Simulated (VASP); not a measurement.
# HfB (I4/mmm) in VASP: a series of runs

Runs on HfB. Level: PBE. Tasks: single point.

Program: VASP 6.6.1. These are calculated values, not measurements. Logs are shortened: lines on timing, memory, paths and dates and some standing lists are left out, and cuts for length are marked.

## (1) The cell of the first run

It takes space group I4/mmm (No. 139, tetragonal). Conventional cell: a = 3.103 Å, b = 3.103 Å, c = 4.851 Å, α = 90.00°, β = 90.00°, γ = 90.00°. Within 2.9 Å of Hf (site symmetry 4/mmm) lie 6 B at 2.19 to 2.43 Å. Within 2.9 Å of B (site symmetry 4/mmm) lie 6 Hf at 2.19 to 2.43 Å.

## (2) Single point, PBE (strain -0.050 along x and y, +0.050 along z)

Input file INCAR:

```
SYSTEM = HfB
ALGO     = Normal         ! electronic algorithm
EDIFF    = 1E-6           ! SCF threshold, eV
ENCUT    = 500            ! plane-wave cutoff, eV
GGA      = PE             ! functional
GGA_COMPAT= .FALSE.      
ISIF     = 2              ! what is computed and relaxed
ISMEAR   = 0              ! smearing method
LASPH    = .TRUE.         ! aspherical terms in the spheres
LCHARG   = .FALSE.        ! write CHGCAR
LREAL    = .FALSE.        ! projectors in reciprocal space
LWAVE    = .FALSE.        ! write WAVECAR
NBANDS   = 14             ! bands
NELM     = 120            ! most SCF steps
PREC     = Accurate       ! precision mode
SIGMA    = 0.15           ! smearing width, eV
```

Input file KPOINTS:

```
k-points
0
G
  18 18 18
  0 0 0
```

Input file POSCAR:

```
HfB
1.0
    0.0000000000      2.1945000000      2.4255000000
    2.1945000000      0.0000000000      2.4255000000
    2.1945000000      2.1945000000      0.0000000000
Hf B
1 1
Direct
    0.5000000000      0.5000000000      0.5000000000
    0.0000000000      0.0000000000      0.0000000000
```

Potentials or basis: VASP PAW PBE potentials, release 64 (Hf_pv, B).

Launch:

```console
> cat potpaw_PBE.64/Hf_pv/POTCAR potpaw_PBE.64/B/POTCAR > POTCAR
> mpirun -np 1 vasp_std > vasp.out
```

OUTCAR:

```text
SYSTEM = HfB
   EDIFF = 1E-6
   ENCUT = 500
   GGA = PE
   ISIF = 2
   ISMEAR = 0
   LASPH = .TRUE.
   LREAL = .FALSE.
   NELM = 120
   PREC = Accurate

 ion  position               nearest neighbor table
   1  0.500  0.500  0.500-   2 2.19   2 2.19   2 2.19   2 2.19   2 2.43   2 2.43
   2  0.000  0.000  0.000-   1 2.19   1 2.19   1 2.19   1 2.19   1 2.43   1 2.43

  LATTYP: Found a body centered tetragonal cell.
 ALAT       =     3.1034916626
 C/A-ratio  =     1.5630781479

  Lattice vectors:

 A1 = (  -2.1945000000,   0.0000000000,   2.4255000000)
 A2 = (   2.1945000000,   0.0000000000,   2.4255000000)
 A3 = (   0.0000000000,   2.1945000000,  -2.4255000000)

Analysis of symmetry for initial positions (statically):
=====================================================================
 Subroutine PRICEL returns:
 Original cell was already a primitive cell.

 Routine SETGRP: Setting up the symmetry group for a
 body centered tetragonal supercell.

 Subroutine GETGRP returns: Found 16 space group operations
 (whereof 16 operations were pure point group operations)
 out of a pool of 16 trial point group operations.

The static configuration has the point symmetry D_4h.

Analysis of symmetry for dynamics (positions and initial velocities):
=====================================================================
 Subroutine PRICEL returns:
 Original cell was already a primitive cell.

 Routine SETGRP: Setting up the symmetry group for a
 body centered tetragonal supercell.

 Subroutine GETGRP returns: Found 16 space group operations
 (whereof 16 operations were pure point group operations)
 out of a pool of 16 trial point group operations.

The dynamic configuration has the point symmetry D_4h.

 Subroutine INISYM returns: Found 16 space group operations
 (whereof 16 operations are pure point group operations),
 and found     1 'primitive' translations

----------------------------------------------------------------------------------------

                                     Primitive cell

  volume of cell :      23.3616

  direct lattice vectors                    reciprocal lattice vectors
     0.000000000  2.194500000  2.425500000    -0.227842333  0.227842333  0.206143063
     2.194500000  0.000000000  2.425500000     0.227842333 -0.227842333  0.206143063
     2.194500000  2.194500000  0.000000000     0.227842333  0.227842333 -0.206143063

  length of vectors
     3.270914322  3.270914322  3.103491663     0.382516954  0.382516954  0.382516954

  position of ions in fractional coordinates (direct lattice)
     0.500000000  0.500000000  0.500000000
     0.000000000  0.000000000  0.000000000

  ion indices of the primitive-cell ions
   primitive index   ion index
                 1           1
                 2           2

----------------------------------------------------------------------------------------

 KPOINTS: k-points

Automatic generation of k-mesh.
 Grid dimensions read from file:
 generate k-points for:   18   18   18

 Generating k-lattice:

  Cartesian coordinates                     Fractional coordinates (reciprocal lattice)
    -0.012657907  0.012657907  0.011452392     0.055555556  0.000000000  0.000000000
     0.012657907 -0.012657907  0.011452392     0.000000000  0.055555556  0.000000000
     0.012657907  0.012657907 -0.011452392     0.000000000  0.000000000  0.055555556

  Length of vectors
     0.021250942  0.021250942  0.021250942

  Shift w.r.t. Gamma in fractional coordinates (k-lattice)
     0.000000000  0.000000000  0.000000000

 Subroutine IBZKPT returns following result:
 ===========================================

 Found    480 irreducible k-points:

 Following reciprocal coordinates:
            Coordinates               Weight
  0.000000  0.000000  0.000000      1.000000
  0.055556 -0.000000  0.000000      8.000000
  0.111111 -0.000000  0.000000      8.000000
  0.166667 -0.000000  0.000000      8.000000
  0.222222 -0.000000  0.000000      8.000000
  0.277778 -0.000000  0.000000      8.000000
[... 16 lines left out ...]
 -0.277778  0.055556  0.000000      8.000000
 -0.222222  0.055556  0.000000      8.000000
 [... further k-points ...]
   k-points           NKPTS =    480   k-points in BZ     NKDIM =    480   number of bands    NBANDS=     14
   number of dos      NEDOS =    301   number of ions     NIONS =      2
   total plane-waves  NPLWV =  13824
   dimension x,y,z NGX =    24 NGY =   24 NGZ =   24
   dimension x,y,z NGXF=    48 NGYF=   48 NGZF=   48
   ions per type =               1   1
   NGX,Y,Z   is equivalent  to a cutoff of  12.20, 12.20, 12.86 a.u.
   NGXF,Y,Z  is equivalent  to a cutoff of  24.40, 24.40, 25.71 a.u.
 SYSTEM =  HfB
   PREC   = accura    normal or accurate (medium, high low for compatibility)
   ISTART =      0    job   : 0-new  1-cont  2-samecut
   ICHARG =      2    charge: 1-file 2-atom 10-const
   ISPIN  =      1    spin polarized calculation?
   LNONCOLLINEAR =      F non collinear calculations
   LSORBIT =      F    spin-orbit coupling
   LASPH  =      T    aspherical Exc in radial PAW
   ENCUT  =  500.0 eV  36.75 Ry    6.06 a.u.   5.96  5.96  5.66*2*pi/ulx,y,z
   NELM   =    120;   NELMIN=  2; NELMDL= -5     # of ELM steps
   EDIFF  = 0.1E-05   stopping-criterion for ELM
   LREAL  =      F    real-space projection
   EDIFFG = 0.1E-04   stopping-criterion for IOM
   NSW    =      0    number of steps for IOM
   IBRION =     -1    ionic relax: 0-MD 1-quasi-New 2-CG
   NFREE  =      0    steps in history (QN), initial steepest desc. (CG)
   ISIF   =      2    stress and relaxation
   ISYM   =      2    0-nonsym 1-usesym 2-fastsym
   POTIM  = 0.5000    time-step for ionic-motion
   TEBEG  =    0.0;   TEEND  =   0.0 temperature during run
   PSTRESS=    0.0 pullay stress
   NELECT =      13.0000    total number of electrons
   NUPDOWN=      -1.0000    fix difference up-down
   EMIN   =  10.00;   EMAX   =-10.00  energy-range for DOS
   EFERMI =   0.00;   METHOD = LEGACY
   ISMEAR =     0;   SIGMA  =   0.15  broadening in eV -4-tet -1-fermi 0-gaus
   EFERMI_NEDOS =   21; number of points for ismear=-14 and -15
   IALGO  =     38    algorithm
   IMIX   =      4    mixing-type and parameters
     AMIX     =   0.40;   BMIX     =  1.00
     AMIX_MAG =   1.60;   BMIX_MAG =  1.00
  volume/ion in A,a.u.               =      11.68        78.83
  Fermi-wavevector in a.u.,A,eV,Ry     =   1.346548  2.544607 24.669964  1.813191
  Thomas-Fermi vector in A             =   2.474371
   LORBIT       =      0    0 simple, 1 ext, 2 COOP (PROOUT), +10 PAW based schemes
   GGA     = PE    functional components
   LHFCALC =     F    Hartree Fock is set to
   AEXX    =    0.0000 exact exchange contribution
   IVDW    =     0    specifies the selected vdW correction
   LEPSILON=     F    determine dielectric tensor
   LRPA    =     F    only Hartree local field effects (RPA)
 non-spin polarized calculation
 Gauss-broadening in eV      SIGMA  =   0.15
  energy-cutoff  :      500.00
  volume of cell :       23.36
 maximum number of plane-waves:       628
   NGX = 11   NGY = 11   NGZ = 11

 number of electron      13.0000000 magnetization

 Free energy of the ion-electron system (eV)
  ---------------------------------------------------
  ext. energy  EPLUGINS =         0.00000000
  ---------------------------------------------------
  free energy    TOTEN  =       -16.55463292 eV

  energy without entropy =      -16.54460835  energy(sigma->0) =      -16.54962064

 E-fermi :   5.5048     XC(G=0): -12.5474

 val. band max:        5.4972690782   @ k =  -0.1667   0.0000   0.1111
 cond. band min:       5.5082665955   @ k =  -0.1111   0.0556   0.1667
 fundamental gap:      0.0109975173
 Fermi energy:         5.5048354325

 k-point     1 :       0.0000    0.0000    0.0000
  band No.  band energies     occupation
      1     -22.5499      2.00000
      2     -22.5380      2.00000
      3     -22.5380      2.00000
      4      -4.2522      2.00000
      5       6.8946      0.00000
      6       8.2184      0.00000
      7       8.2184      0.00000
      8       8.8957      0.00000
      9       9.0901      0.00000
     10       9.8905      0.00000
     11       9.8905      0.00000
     12      10.5736      0.00000
     13      17.4799      0.00000
     14      19.8768      0.00000

 k-point     2 :       0.0556   -0.0000    0.0000
  band No.  band energies     occupation
      1     -22.5715      2.00000
      2     -22.5509      2.00000
      3     -22.5386      2.00000
      4      -4.1543      2.00000
      5       6.8131      0.00000
      6       7.6698      0.00000
      7       8.1986      0.00000
      8       8.4288      0.00000
      9       9.0952      0.00000
     10       9.8285      0.00000
     11      10.2932      0.00000
     12      11.5759      0.00000
     13      17.7314      0.00000
     14      19.9783      0.00000

 k-point     3 :       0.1111   -0.0000    0.0000
  band No.  band energies     occupation
      1     -22.6557      2.00000
      2     -22.5651      2.00000
      3     -22.5404      2.00000
      4      -3.8680      2.00000
      5       6.4483      0.00000
      6       6.7539      0.00000
      7       7.6749      0.00000
      8       8.3634      0.00000
      9       8.7859      0.00000
     10      10.2266      0.00000
     11      11.4066      0.00000
     12      12.9645      0.00000
     13      18.4458      0.00000
     14      20.2450      0.00000
[... 324 lines left out ...]
 k-point    23 :      -0.2778    0.0556    0.0000
  band No.  band energies     occupation
      1     -23.1737      2.00000
      2     -22.6629      2.00000
      3     -22.5383      2.00000
      4      -1.7394      2.00000
      5       3.7390      2.00000
      6       4.5608      2.00000
      7       4.9071      2.00000
      8      10.1225      0.00000
      9      10.5045      0.00000
     10      11.6986      0.00000
     11      14.9393      0.00000
     12      19.0473      0.00000
     13      19.0662      0.00000
     14      21.0056      0.00000

 k-point    24 :      -0.2222    0.0556    0.0000
  band No.  band energies     occupation
      1     -23.0258      2.00000
      2     -22.6355      2.00000
      3     -22.5338      2.00000
      4      -2.4513      2.00000
      5       4.5280      2.00000
      6       5.0917      1.99990
      7       5.4648      1.29414
      8       9.5147      0.00000
      9       9.8282      0.00000
     10      11.1903      0.00000
     11      13.6990      0.00000
     12      17.4926      0.00000
     13      20.1185      0.00000
     14      21.0021      0.00000

 [... further k-points ...]

------------------------ aborting loop because EDIFF is reached ----------------------------------------

  FORCE on cell =-STRESS in cart. coord.  units (eV):
  Direction    XX          YY          ZZ          XY          YZ          ZX
  --------------------------------------------------------------------------------------
  -------------------------------------------------------------------------------------
  Total       10.2992883     10.2992883      1.7886305      0.0000000     -0.0000000      0.0000000
  in kB      706.3425203    706.3425203    122.6672910      0.0000000     -0.0000000      0.0000000
  external PRESSURE =     511.7841105 kB  Pullay stress =       0.0000000 kB

 VOLUME and BASIS-vectors are now :
 -----------------------------------------------------------------------------
  energy-cutoff  :      500.00
  volume of cell :       23.36
      direct lattice vectors                 reciprocal lattice vectors
     0.000000000  2.194500000  2.425500000    -0.227842333  0.227842333  0.206143063
     2.194500000  0.000000000  2.425500000     0.227842333 -0.227842333  0.206143063
     2.194500000  2.194500000  0.000000000     0.227842333  0.227842333 -0.206143063

 POSITION                                       TOTAL-FORCE (eV/Angst)
 -----------------------------------------------------------------------------------
      2.19450      2.19450      2.42550        -0.000000      0.000000      0.000000
      0.00000      0.00000      0.00000         0.000000      0.000000     -0.000000
 -----------------------------------------------------------------------------------
    total drift:                               -0.000000     -0.000000      0.000000

  FREE ENERGIE OF THE ION-ELECTRON SYSTEM (eV)
  ---------------------------------------------------
  free  energy   TOTEN  =       -16.5546329157 eV

  energy  without entropy=      -16.5446083544  energy(sigma->0) =      -16.54962064
```

It took 1.9 min on 1 thread of Intel Xeon (Emerald Rapids), shared host; peak memory 0.27 GiB.

Results:

```yaml
Free_energy: -16.5546 eV
Pressure: 51.2 GPa
Band_gap_on_the_k_mesh: zero (an odd number of electrons rules out a gap without spin polarisation)
```

Stress tensor (GPa, compression positive):
```
70.63  0.00  0.00
 0.00 70.63  0.00
 0.00  0.00 12.27
```

Levels at points of the mesh, in eV from the Fermi level:
| k point | band 4 | band 5 | band 6 | band 7 | band 8 | band 9 | band 10 | band 11 |
| --- | --- | --- | --- | --- | --- | --- | --- | --- |
| (0.00, 0.00, 0.00) | -9.76 | 1.39 | 2.71 | 2.71 | 3.39 | 3.59 | 4.39 | 4.39 |
| (0.50, 0.00, 0.00) | -5.21 | -3.77 | -1.81 | -1.40 | 6.57 | 7.28 | 8.26 | 8.62 |
| (0.50, 0.50, 0.00) | -7.12 | -1.55 | -1.20 | 3.11 | 3.11 | 6.53 | 8.29 | 8.29 |
| (0.50, 0.00, 0.50) | -6.88 | -1.28 | -0.23 | 2.06 | 2.65 | 6.31 | 7.46 | 9.05 |

Caveat: the cell differs from its parent crystal (strain -0.050 along x and y, +0.050 along z); the stress differs along the axes, from 12 to 71 GPa; spin-orbit coupling is left out, which moves the levels of the heavy elements; an odd number of electrons without spin polarisation forces a metal; a magnetic or distorted state may lie lower.

## (3) Single point, PBE (strain +0.000 along x and y, -0.050 along z)

Input file INCAR:

```
SYSTEM = HfB
PREC = Accurate
ENCUT = 500
EDIFF = 1E-6
ISMEAR = 0
SIGMA = 0.15
LREAL = .False.
LASPH = .True.
NELM = 120
ALGO = Normal
ISIF = 2
LWAVE = .False.
LCHARG = .True.
GGA = PE
LELF = .True.
LVHAR = .True.
NBANDS = 14
GGA_COMPAT = .False.
```

Input file KPOINTS:

```
regular mesh
0
Gamma
  18 18 18
  0 0 0
```

Input file POSCAR:

```
HfB
1.0
    0.0000000000      2.3100000000      2.1945000000
    2.3100000000      0.0000000000      2.1945000000
    2.3100000000      2.3100000000      0.0000000000
Hf B
1 1
Direct
    0.5000000000      0.5000000000      0.5000000000
    0.0000000000      0.0000000000      0.0000000000
```

Potentials or basis: VASP PAW PBE potentials, release 64 (Hf_pv, B).

Launch:

```console
> cat potpaw_PBE.64/Hf_pv/POTCAR potpaw_PBE.64/B/POTCAR > POTCAR
> mpirun -np 1 vasp_std > vasp.out
```

It took 60 s on 1 thread of Intel Xeon 8481C, shared host; peak memory 0.27 GiB.

The run converged. Its results:

```yaml
Free_energy: -16.7815 eV
Pressure: 47.5 GPa
Band_gap_on_the_k_mesh: zero (an odd number of electrons rules out a gap without spin polarisation)
```

Stress tensor (GPa, compression positive):
```
36.88  0.00  0.00
 0.00 36.88  0.00
 0.00  0.00 68.71
```

Levels at points of the mesh, in eV from the Fermi level:
```
           k point  band 4  band 5  band 6  band 7  band 8  band 9  band 10  band 11
(0.00, 0.00, 0.00)   -9.74    2.03    2.03    2.69    3.95    3.95     4.06     4.42
(0.50, 0.00, 0.00)   -5.20   -3.83   -1.61   -1.42    6.64    7.14     8.09     8.71
(0.50, 0.50, 0.00)   -6.84   -1.32   -0.23    2.27    2.27    6.66     8.30     8.30
(0.50, 0.00, 0.50)   -6.95   -1.22   -0.97    2.52    2.90    6.44     8.03     8.64
```

Caveat: the cell differs from its parent crystal (strain +0.000 along x and y, -0.050 along z); the stress differs along the axes, from 37 to 69 GPa; spin-orbit coupling is left out, which moves the levels of the heavy elements; an odd number of electrons without spin polarisation forces a metal; a magnetic or distorted state may lie lower.
